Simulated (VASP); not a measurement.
**GaN: single point with LDA**

GaN, a slab with vacuum:

```
Ga N
1.0
     3.15167    0.00000    0.00000
     0.00000    5.13802    0.00000
     0.00000    0.00000   19.63920
Ga N
4 4
Cartesian
  0.0000 0.3175 8.0000
  1.5758 2.8865 8.9098
  1.5758 0.3175 10.7294
  0.0000 2.8865 11.6392
  0.0000 2.2515 8.0000
  1.5758 4.8205 8.9098
  1.5758 2.2515 10.7294
  0.0000 4.8205 11.6392
```

- Program: VASP 6.6.1
- Task: single point
- Functional: LDA
- Potentials or basis: VASP PAW LDA potentials, release 64 (Ga_d, N)
- Cutoff: 520 eV
- k mesh: 8 × 5 × 1
- Occupations: fermi-dirac, width 0.02 eV
- Spin: no spin polarisation
- Dipole correction: yes
- k mesh for the DOS: 12 × 8 × 1
- Occupations for the DOS: tetrahedron
- Further INCAR settings: ALGO = Normal; EDIFF = 1e-07

* Valence electrons inside the program's atomic spheres: Ga 11.75, 11.93 (each value once); N 3.61, 3.71 (each value once)

Levels at points of the mesh, in eV from the valence-band top:
| k point | band 33 | band 34 | band 35 | band 36 | band 37 | band 38 | band 39 | band 40 |
| --- | --- | --- | --- | --- | --- | --- | --- | --- |
| (0.00, 0.00, 0.00) | -0.99 | -0.49 | -0.43 | 0.00 | 0.38 | 1.83 | 4.43 | 4.64 |
| (0.50, 0.00, 0.00) | -2.71 | -1.93 | -0.85 | -0.57 | 1.63 | 2.27 | 4.95 | 5.54 |
| (0.00, 0.50, 0.00) | -0.75 | -0.75 | -0.55 | -0.55 | 1.42 | 1.42 | 4.68 | 4.68 |
| (0.50, 0.50, 0.00) | -2.18 | -2.18 | -0.46 | -0.46 | 1.96 | 1.96 | 4.60 | 4.60 |

It took 23 min on 1 thread of Intel Xeon 8259CL, on a shared host, peak memory 0.5 GiB.
